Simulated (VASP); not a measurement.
# Bi2Se3 (R-3m) in VASP: further runs, part 2 of 2

VASP 6.6.1. Earlier steps stand in the parts before.

## 3. Single point, PBE (30.74 Å³/atom)

This run uses another cell than the first one, of 30.74 Å³/atom.

File INCAR:

```
PREC = Accurate
ENCUT = 520
EDIFF = 1E-6
ISMEAR = 0
SIGMA = 0.02
LREAL = False
LASPH = True
NELM = 60
ALGO = Normal
ISIF = 2
LWAVE = False
LCHARG = False
GGA = PE
NBANDS = 32
```

File KPOINTS:

```
Automatic mesh
0
Gamma
  6 6 6
```

File POSCAR:

```
Bi2Se3
1.0
    2.0898482842      1.2065744694     10.1579281443
   -2.0898482842      1.2065744694     10.1579281443
    0.0000000000     -2.4131489389     10.1579281443
Bi Se
2 3
Direct
    0.3972558149      0.3972558149      0.3972558149
    0.6027441851      0.6027441851      0.6027441851
    0.0000000000      0.0000000000      0.0000000000
    0.2178621653      0.2178621653      0.2178621653
    0.7821378347      0.7821378347      0.7821378347
```

Potentials or basis: VASP PAW PBE potentials, release 64 (Bi_d, Se).

Started as:

```console
cat potpaw_PBE.64/Bi_d/POTCAR potpaw_PBE.64/Se/POTCAR > POTCAR
mpirun -np 1 vasp_std > vasp.out
```

OUTCAR:

```text
PREC = Accurate
   ENCUT = 520
   EDIFF = 1E-6
   ISMEAR = 0
   LREAL = False
   LASPH = True
   NELM = 60
   ISIF = 2
   GGA = PE

 ion  position               nearest neighbor table
   1  0.397  0.397  0.397-   5 2.88   5 2.88   5 2.88   3 3.10   3 3.10   3 3.10
   2  0.603  0.603  0.603-   4 2.88   4 2.88   4 2.88   3 3.10   3 3.10   3 3.10
   3  0.000  0.000  0.000-   2 3.10   1 3.10   2 3.10   2 3.10   1 3.10   1 3.10
   4  0.218  0.218  0.218-   2 2.88   2 2.88   2 2.88
   5  0.782  0.782  0.782-   1 2.88   1 2.88   1 2.88

  LATTYP: Found a trigonal (rhomboedric) cell.
[... 1044 lines left out ...]
  -------------------------------------------------------------------------------------
  Total        0.2703983      0.2703983      0.1796667      0.0000000     -0.0000000      0.0000000
  in kB        2.8189624      2.8189624      1.8730654      0.0000000     -0.0000000      0.0000000
  external PRESSURE =       2.5036634 kB  Pullay stress =       0.0000000 kB

 VOLUME and BASIS-vectors are now :
 -----------------------------------------------------------------------------
  energy-cutoff  :      520.00
  volume of cell :      153.68
      direct lattice vectors                 reciprocal lattice vectors
     2.089848284  1.206574469 10.157928144     0.239251817  0.138132101  0.032815091
    -2.089848284  1.206574469 10.157928144    -0.239251817  0.138132101  0.032815091
     0.000000000 -2.413148939 10.157928144     0.000000000 -0.276264202  0.032815091

 POSITION                                       TOTAL-FORCE (eV/Angst)
 -----------------------------------------------------------------------------------
      0.00000     -0.00000     12.10589        -0.000000      0.000000     -0.005899
      0.00000     -0.00000     18.36790        -0.000000     -0.000000      0.005899
      0.00000      0.00000      0.00000         0.000000     -0.000000      0.000000
      0.00000     -0.00000      6.63908        -0.000000      0.000000     -0.003397
      0.00000     -0.00000     23.83470        -0.000000     -0.000000      0.003397
 -----------------------------------------------------------------------------------
    total drift:                               -0.000000     -0.000000      0.000000

  FREE ENERGIE OF THE ION-ELECTRON SYSTEM (eV)
  ---------------------------------------------------
  free  energy   TOTEN  =       -20.2326315283 eV

  energy  without entropy=      -20.2326315283  energy(sigma->0) =      -20.23263153
```

OSZICAR:

```text
N       E                     dE             d eps       ncg     rms          rms(c)
DAV:   1     0.463577732475E+03    0.46358E+03   -0.22679E+04  2048   0.152E+03
DAV:   2     0.331106752812E+02   -0.43047E+03   -0.41277E+03  2088   0.404E+02
DAV:   3    -0.188527914902E+02   -0.51963E+02   -0.49717E+02  2688   0.149E+02
DAV:   4    -0.210200902886E+02   -0.21673E+01   -0.21524E+01  2216   0.320E+01
DAV:   5    -0.211005463417E+02   -0.80456E-01   -0.80434E-01  3000   0.638E+00    0.503E+00
DAV:   6    -0.202137886667E+02    0.88676E+00   -0.11837E+00  2784   0.765E+00    0.304E+00
DAV:   7    -0.202239566099E+02   -0.10168E-01   -0.38360E-01  2320   0.256E+00    0.165E+00
DAV:   8    -0.202313065828E+02   -0.73500E-02   -0.45067E-02  2416   0.115E+00    0.551E-01
DAV:   9    -0.202323255601E+02   -0.10190E-02   -0.20670E-03  2832   0.435E-01    0.135E-01
DAV:  10    -0.202325358140E+02   -0.21025E-03   -0.11146E-03  2344   0.168E-01    0.588E-02
DAV:  11    -0.202325938242E+02   -0.58010E-04   -0.13423E-04  2400   0.759E-02    0.330E-02
DAV:  12    -0.202326303635E+02   -0.36539E-04   -0.59180E-05  2248   0.368E-02    0.659E-03
DAV:  13    -0.202326316290E+02   -0.12655E-05   -0.32843E-06  2296   0.152E-02    0.422E-03
DAV:  14    -0.202326315283E+02    0.10077E-06   -0.79093E-07  1504   0.591E-03
   1 F= -.20232632E+02 E0= -.20232632E+02  d E =-.239338E-12
```

stdout:

```text
POSCAR found type information on POSCAR BiSe
 POSCAR found :  2 types and       5 ions
 scaLAPACK will be used
 LDA part: xc-table for (Slater+PW92), standard interpolation
 POSCAR, INCAR and KPOINTS ok, starting setup
 FFT: planning ... GRIDC
 FFT: planning ... GRID_SOFT
 FFT: planning ... GRID
 WAVECAR not read
 entering main loop
```

It took 7.6 min on 1 thread of Intel Xeon 6975P-C (Granite Rapids), shared host; peak memory 0.94 GiB.

What came out:

```yaml
Free_energy: -20.2326 eV
Pressure: 0.3 GPa
Largest_force: 0.006 eV/Å
Band_gap_on_the_k_mesh: 0.56 eV
```

Forces on the atoms (eV/Å):
```
Bi   0.000  0.000 -0.006
Bi   0.000  0.000  0.006
Se   0.000  0.000  0.000
Se   0.000  0.000 -0.003
Se   0.000  0.000  0.003
```

Stress tensor (GPa, compression positive):
```
0.28 0.00 0.00
0.00 0.28 0.00
0.00 0.00 0.19
```

Caveat: spin-orbit coupling is left out, which moves the levels of the heavy elements. A k mesh can miss the band edges.

## 4. Single point, PBE

This run uses another cell than the first one, of 31.69 Å³/atom.

File INCAR:

```
ALGO = Normal
EDIFF = 1E-6
ENCUT = 520
GGA = PE
ISIF = 2
ISMEAR = 0
LASPH = T
LCHARG = T
LELF = T
LREAL = F
LVHAR = T
LWAVE = F
NBANDS = 32
NELM = 80
PREC = Accurate
SIGMA = 0.02
```

File KPOINTS:

```
k-points
0
Gamma
  6 6 6
```

File POSCAR:

```
Bi2Se3
1.0
    2.0936564859      1.2087731357     10.4340296451
   -2.0936564859      1.2087731357     10.4340296451
    0.0000000000     -2.4175462715     10.4340296451
Bi Se
2 3
Direct
    0.3955941726      0.3955941726      0.3955941726
    0.6044058274      0.6044058274      0.6044058274
    0.0000000000      0.0000000000      0.0000000000
    0.2210304531      0.2210304531      0.2210304531
    0.7789695469      0.7789695469      0.7789695469
```

Started as:

```console
cat potpaw_PBE.64/Bi_d/POTCAR potpaw_PBE.64/Se/POTCAR > POTCAR
mpirun -np 1 vasp_std > vasp.out
```

Run time: 8.1 min. Hardware: 1 thread of Intel Xeon 6975P-C (Granite Rapids), shared host; peak memory 0.95 GiB.

It converged, with:

```
Free energy            : -20.2358 eV
Pressure               : 0.0 GPa
Largest force          : 0.010 eV/Å
Band gap on the k mesh : 0.69 eV (least direct gap 0.71 eV)
```

Forces in eV/Å, atoms in the order of the input:
```
Bi   0.000  0.000 -0.009
Bi   0.000  0.000  0.009
Se   0.000  0.000  0.000
Se   0.000  0.000 -0.010
Se   0.000  0.000  0.010
```

Levels at points of the mesh, in eV from the valence-band top:
```csv
k point,band 21,band 22,band 23,band 24,band 25,band 26,band 27,band 28
"(0.00, 0.00, 0.00)",-1.18,-0.73,-0.73,-0.02,0.69,1.98,1.98,2.50
"(0.50, 0.00, 0.00)",-2.05,-1.24,-0.82,-0.44,1.42,2.60,3.14,3.40
"(0.50, 0.50, 0.00)",-1.60,-1.07,-0.92,-0.77,1.71,2.51,2.82,3.37
"(0.50, 0.50, 0.50)",-0.91,-0.77,-0.77,-0.28,0.83,2.05,2.05,2.46
```

Caveat: spin-orbit coupling is left out, which moves the levels of the heavy elements. A k mesh can miss the band edges.

## 5. Single point, PBE

This run uses another cell than the first one, of 31.69 Å³/atom.

File INCAR:

```
SYSTEM = Bi2Se3
PREC     = Accurate       ! precision mode
ENCUT    = 520            ! plane-wave cutoff, eV
EDIFF    = 1E-7           ! SCF threshold, eV
ISMEAR   = 0              ! smearing method
SIGMA    = 0.02           ! smearing width, eV
LREAL    = .False.        ! projectors in reciprocal space
LASPH    = .True.         ! aspherical terms in the spheres
NELM     = 100            ! most SCF steps
ALGO     = Normal         ! electronic algorithm
ISIF     = 2              ! what is computed and relaxed
LWAVE    = .False.        ! write WAVECAR
LCHARG   = .False.        ! write CHGCAR
GGA      = PE             ! functional
NBANDS   = 32             ! bands
```

File KPOINTS:

```
regular mesh
0
Gamma
  6 6 6
  0 0 0
```

POSCAR is that of step 4.

Started as:

```console
cat potpaw_PBE.64/Bi_d/POTCAR potpaw_PBE.64/Se/POTCAR > POTCAR
mpirun -np 1 vasp_std > vasp.out
```

Run time: 8.3 min. Hardware: 1 thread of Intel Xeon 6975P-C (Granite Rapids), shared host; peak memory 0.93 GiB.

Results (log left out):

```yaml
Free_energy: -20.2358 eV
Pressure: 0.0 GPa
Largest_force: 0.011 eV/Å
Band_gap_on_the_k_mesh: 0.69 eV (least direct gap 0.71 eV)
```

Forces in eV/Å, atoms in the order of the input:
```
Bi   0.000  0.000 -0.008
Bi   0.000  0.000  0.008
Se   0.000  0.000  0.000
Se   0.000  0.000 -0.011
Se   0.000  0.000  0.011
```

Levels at points of the mesh, in eV from the valence-band top:
| k point | band 21 | band 22 | band 23 | band 24 | band 25 | band 26 | band 27 | band 28 |
| --- | --- | --- | --- | --- | --- | --- | --- | --- |
| (0.00, 0.00, 0.00) | -1.18 | -0.73 | -0.73 | -0.02 | 0.69 | 1.98 | 1.98 | 2.50 |
| (0.50, 0.00, 0.00) | -2.05 | -1.24 | -0.82 | -0.44 | 1.42 | 2.60 | 3.14 | 3.40 |
| (0.50, 0.50, 0.00) | -1.60 | -1.07 | -0.92 | -0.77 | 1.71 | 2.51 | 2.82 | 3.37 |
| (0.50, 0.50, 0.50) | -0.91 | -0.77 | -0.77 | -0.28 | 0.83 | 2.05 | 2.05 | 2.46 |

Caveat: spin-orbit coupling is left out, which moves the levels of the heavy elements.

## 6. The runs side by side

| cell | gap on the mesh (eV) | pressure (GPa) | largest force (eV/Å) |
| --- | --- | --- | --- |
| a = 10.167 Å, angles 23.7°, 5 atoms, atomic positions A | 0.39 | 0.7 | 0.01 |
| a = 10.441 Å, angles 23.1°, 5 atoms, atomic positions B | 0.56 | 0.3 | 0.01 |
| a = 10.710 Å, angles 22.5°, 5 atoms, atomic positions C | 0.69 | 0.0 | 0.01 |

Alike in all rows: task single point; level PBE; potentials or basis VASP PAW PBE potentials, release 64 (Bi_d, Se); no spin polarisation; k mesh 6 × 6 × 6; cutoff (eV) 520; smearing gaussian 0.02 eV.

Caveats: spin-orbit coupling is left out, which moves the levels of the heavy elements.

Total energies depend on the potentials used, so only differences within one code and one set of settings carry meaning.
